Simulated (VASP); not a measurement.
Wanted: the native input for a VASP 6.6.1 run.

```yaml
Task: single point
Functional: PBE
Potentials_or_basis: VASP PAW PBE potentials, release 64 (Zr_sv)
Cutoff: 400 eV
k_mesh: 10 × 10 × 10
Occupations: gaussian, width 0.1 eV
Spin: no spin polarisation
Dipole_correction: no
Further_INCAR_settings: ALGO = Normal; EDIFF = 1e-06; NBANDS = 12
```

The structure of Zr lies in POSCAR:

```
Zr
1.0
    3.3360000000      0.0000000000      0.0000000000
    0.0000000000      3.3360000000      0.0000000000
    0.0000000000      0.0000000000      3.3360000000
Zr
1
Direct
    0.5000000000      0.5000000000      0.5000000000
```

One way to write it, as run:

INCAR

```
  ALGO = Normal
  EDIFF = 1E-6
  ENCUT = 400
  GGA = PE
  GGA_COMPAT = F
  ISIF = 2
  ISMEAR = 0
  LASPH = T
  LCHARG = F
  LREAL = F
  LWAVE = F
  NBANDS = 12
  NELM = 120
  PREC = Accurate
  SIGMA = 0.1
```

KPOINTS

```
k-points
0
Gamma
  10 10 10
```

Potentials or basis: VASP PAW PBE potentials, release 64 (Zr_sv).

The run is started by

```console
$ cat potpaw_PBE.64/Zr_sv/POTCAR > POTCAR
$ mpirun -np 1 vasp_std > vasp.out
```

It gave:

```json
{
 "Pressure": "-13.5 GPa",
 "Band gap on the k mesh": "zero (band 6 reaches 5.03 eV, above the bottom of band 7 at 3.47 eV)"
}
```

Wall time 17 s on 1 thread of Intel Xeon 8259CL (shared host), peak memory 0.14 GiB.
